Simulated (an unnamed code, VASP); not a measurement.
## Si3IrRu: VASP beside the unnamed code

```
Si Ru Ir
1.0
     4.49677    0.00000    0.00000
     0.00000    4.49677    0.00000
     0.00000    0.00000    4.49677
Si Ru Ir
3 1 1
Direct
  0.50000 0.50000 0.00000
  0.00000 0.50000 0.50000
  0.50000 0.00000 0.50000
  0.50000 0.50000 0.50000
  0.00000 0.00000 0.00000
```

Change from the starting cell: species swapped into the CaSnO3 type (Pm-3m, No. 221).

Alike in both runs: functional PBE; k mesh 4 × 4 × 4; occupations gaussian, width 0.2 eV; no spin polarisation.

The unnamed code relaxed the structure, and its values are those at the end. VASP's run is a single point on that final structure, the one shown.

```csv
,VASP,unnamed code
version,VASP 6.6.1,unnamed code
potentials or method,"VASP PAW PBE potentials, release 64 (Si, Ru_pv, Ir), cutoff 500 eV","scalar-relativistic, plane waves, PAW"
valence electrons in the cell,35,45
```

The unnamed code gave:

| Quantity | Value |
| --- | --- |
| gap on the k mesh at the Fermi level (eV) | none |
| pressure (GPa) | 0.4 |

Task: Estimate VASP's values.

Result: gap on the k mesh at the Fermi level (eV): none; pressure (GPa): 0.5.

A gap of «none» marks a metal or a gap that the smearing closes. The functional is the same, so the differences come from potentials, cutoffs and numerics. VASP's potentials hold 35 valence electrons a cell and the unnamed code's 45, so a difference there can come from the potentials and not from the codes.

Neither program's run includes spin-orbit coupling.

Cost of the runs:

- unnamed code: 10 s of wall time on 1 thread of an AMD EPYC 7R43 (Zen 3), started by `dft run input.yaml --threads 1 --pin off --max-ram 2560MiB --backend cpu --events-out ev --progress --plain --runs-dir out`.

Each time is that of a single run on a shared host, so it is rough. The unnamed code's time covers its whole relaxation, of 8 steps. The unnamed code was a development build.
